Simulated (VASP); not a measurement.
Here is a VASP 6.6.1 calculation.

Contents of INCAR:

```
  PREC = Accurate
  ENCUT = 700
  EDIFF = 1E-6
  ISMEAR = 0
  SIGMA = 0.1
  LREAL = False
  LASPH = True
  NELM = 120
  ALGO = Normal
  ISIF = 2
  LWAVE = False
  LCHARG = False
  GGA = PE
  NBANDS = 36
  GGA_COMPAT = False
```

The input KPOINTS:

```
regular mesh
0
Gamma
  6 6 4
```

POSCAR

```
Cr
1.0
    2.6071718112      0.0000000000      0.0000000000
   -1.3035859056      2.2578770205      0.0000000000
    0.0000000000      0.0000000000      8.2427905845
Cr
4
Direct
    0.3333333333      0.6666666667      0.3778532147
    0.6666666667      0.3333333333      0.8778532147
    0.6666666667      0.3333333333      0.6221467853
    0.3333333333      0.6666666667      0.1221467853
```

Potentials or basis: VASP PAW PBE potentials, release 64 (Cr_sv).

Command:

```console
$ cat potpaw_PBE.64/Cr_sv/POTCAR > POTCAR
$ mpirun -np 1 vasp_std > vasp.out
```

Task: What does it give for the pressure?

Result: -0.8 GPa.

Task: What does it give for the largest force?

Result: 0.068 eV/Å.

Forces in eV/Å, atoms in the order of the input:
```
Cr   0.000  0.000  0.068
Cr   0.000  0.000  0.068
Cr   0.000  0.000 -0.068
Cr   0.000  0.000 -0.068
```

Caveat: the k points lie up to 0.46 Å⁻¹ apart, too coarse for converged energies and pressures of a metal; the run has no spin polarisation. Spin polarisation is off, so any magnetic state and its effect on volume and gap are missing.

Timing: the PBE single point behind this (4 atoms in its input) took 36 s (wall time) on one MPI rank of Intel Xeon Platinum 8559C (Emerald Rapids). The host was shared, so the time is rough.
